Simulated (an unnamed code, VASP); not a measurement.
## Two plane-wave programs on HfN

Contents of INCAR:

```
PREC = Accurate ; ENCUT = 520
EDIFF = 1E-6 ; ISMEAR = 0
SIGMA = 0.15 ; LREAL = F
LASPH = T ; NELM = 100
ALGO = Normal ; ISIF = 2
LWAVE = F ; LCHARG = T
LELF = T ; LVHAR = T
NBANDS = 14
```

The input KPOINTS:

```
regular mesh
0
Gamma
  16 16 16
```

File POSCAR:

```
HfN
1.0
    0.0000000000      2.4548220000      2.4548220000
    2.4548220000      0.0000000000      2.4548220000
    2.4548220000      2.4548220000      0.0000000000
Hf N
1 1
Direct
    0.0000000000      0.0000000000      0.0000000000
    0.6970821874      0.7676392709      0.7676392709
```

Input for the unnamed code:

```yaml
crystal:
  lattice:
    - [0.0, 2.454822, 2.454822]
    - [2.454822, 0.0, 2.454822]
    - [2.454822, 2.454822, 0.0]
  atoms:
    - { symbol: Hf, position: [0.0, 0.0, 0.0] }
    - { symbol: "N", position: [0.6970821874, 0.7676392709, 0.7676392709] }
basis:
  ecutwfc: 420
kpoints:
  mp_grid: { grid: [16, 16, 16] }
hamiltonian:
  xc: lda
scf:
  occupations: { method: gaussian, width: 0.15 }
output:
  forces: true
  stress: true
  eigenvalues: true
```

Change from the starting cell: all N atoms moved +0.150 Å, as atom 2 towards its neighbour atom 1 (Hf) at 2.126 Å.

Alike in both runs: task single point; functional LDA; k mesh 16 × 16 × 16; occupations gaussian, width 0.15 eV; no spin polarisation.

|  | VASP | unnamed code |
| --- | --- | --- |
| version | VASP 6.6.1 | unnamed code |
| potentials or method | VASP PAW LDA potentials, release 64 (Hf_pv, N) | scalar-relativistic, plane waves, PAW |
| plane-wave cutoff (eV) | 520 | 420 |
| valence electrons in the cell | 15 | 31 |

The unnamed code gave:

- gap on the k mesh at the Fermi level (eV): none
- pressure (GPa): -7.0
- traceless stress, the component that is largest in VASP (GPa): -5.54
- rms of the force components (eV/Å): 1.247

Q: Estimate VASP's values.

A: gap on the k mesh at the Fermi level (eV): none; pressure (GPa): -7.3; traceless stress, the component that is largest in VASP (GPa): -5.61; rms of the force components (eV/Å): 1.259.

LDA's correlation is that of Perdew and Zunger in VASP and of Perdew and Wang (1992) in the unnamed code. Atom by atom the forces differ by 0.012 eV/Å (rms over components). A gap of «none» marks a metal or a gap that the smearing closes. VASP's potentials hold 15 valence electrons a cell and the unnamed code's 31, so a difference there can come from the potentials and not from the codes.

Spin-orbit coupling is off throughout.

Time and hardware:

- unnamed code: 22 s of wall time on 1 thread of an Intel Xeon at 2.7 GHz, started by `dft run input.yaml --threads 1 --pin off --max-ram 2560MiB --backend cpu --events-out ev --progress --plain --runs-dir out`.

Each run was timed once on a host shared with other jobs, which can slow it. A time includes anything else that the run computed. The unnamed code was a development build.
